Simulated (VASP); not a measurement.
## LiNbO3: single point with PBE

Crystal: LiNbO3.

```
Li Nb O
1.0
     2.59484    1.49813    4.67218
    -2.59484    1.49813    4.67218
     0.00000   -2.99627    4.67218
Li Nb O
2 2 6
Direct
  0.27000 0.20030 0.34478
  0.78163 0.78163 0.78163
  0.00042 0.00042 0.00042
  0.50042 0.50042 0.50042
  0.11059 0.35797 0.72107
  0.72107 0.11059 0.35797
  0.35797 0.72107 0.11059
  0.22107 0.85797 0.61059
  0.85797 0.61059 0.22107
  0.61059 0.22107 0.85797
```

This cell differs from its parent crystal: atom 1 (Li) moved +0.400 Å towards its neighbour atom 8 (O) at 2.084 Å.

```
Program                : VASP 6.6.1
Task                   : single point
Functional             : PBE
Potentials or basis    : VASP PAW PBE potentials, release 64 (Li_sv, Nb_sv, O)
Cutoff                 : 520 eV
k mesh                 : 6 × 6 × 6
Occupations            : gaussian, width 0.05 eV
Spin                   : no spin polarisation
Dipole correction      : no
Further INCAR settings : ALGO = Normal; EDIFF = 1e-06; NBANDS = 45
```

```
Largest force          : 2.354 eV/Å
Band gap on the k mesh : 3.49 eV, indirect (least direct gap 3.53 eV)
```

Forces in eV/Å, atoms in the order of the input:
```
Li  -1.009  2.002  0.718
Li  -0.015 -0.051 -0.029
Nb   0.241 -0.625  0.222
Nb   0.601  0.031 -0.411
O    0.067 -0.006 -0.101
O    0.028 -0.080  0.046
O   -0.246  0.107  0.194
O    0.403 -1.216 -0.413
O   -0.099 -0.229 -0.128
O    0.028  0.067 -0.099
```

Levels at points of the mesh, in eV from the valence-band top:
| k point | band 31 | band 32 | band 33 | band 34 | band 35 | band 36 | band 37 | band 38 |
| --- | --- | --- | --- | --- | --- | --- | --- | --- |
| (0.00, 0.00, 0.00) | -0.64 | -0.49 | -0.06 | -0.01 | 3.51 | 3.54 | 3.99 | 5.01 |
| (0.50, 0.00, 0.00) | -0.44 | -0.26 | -0.20 | -0.14 | 3.76 | 3.79 | 4.58 | 4.64 |
| (0.00, 0.50, 0.00) | -0.42 | -0.31 | -0.25 | -0.18 | 3.79 | 3.83 | 4.56 | 4.60 |
| (0.00, 0.00, 0.50) | -0.42 | -0.33 | -0.22 | -0.12 | 3.74 | 3.84 | 4.58 | 4.61 |
| (0.50, 0.50, 0.00) | -0.74 | -0.70 | -0.49 | -0.20 | 3.62 | 4.05 | 4.46 | 4.54 |
| (0.50, 0.00, 0.50) | -0.79 | -0.62 | -0.56 | -0.29 | 3.59 | 4.05 | 4.50 | 4.54 |
| (0.00, 0.50, 0.50) | -0.79 | -0.71 | -0.47 | -0.16 | 3.64 | 4.03 | 4.47 | 4.53 |
| (0.50, 0.50, 0.50) | -0.43 | -0.36 | -0.33 | -0.21 | 4.50 | 4.51 | 4.65 | 4.72 |

Wall time 8.6 min on 1 thread of Intel(R) Xeon(R) Platinum 8488C (Sapphire Rapids) (shared host), peak memory 0.55 GiB.

Caveat: the cell differs from its parent crystal (atom 1 (Li) moved +0.400 Å towards its neighbour atom 8 (O) at 2.084 Å); forces of over 1 eV/Å act on the atoms, so gaps and moduli don't describe the material at rest. A k mesh can miss the band edges.
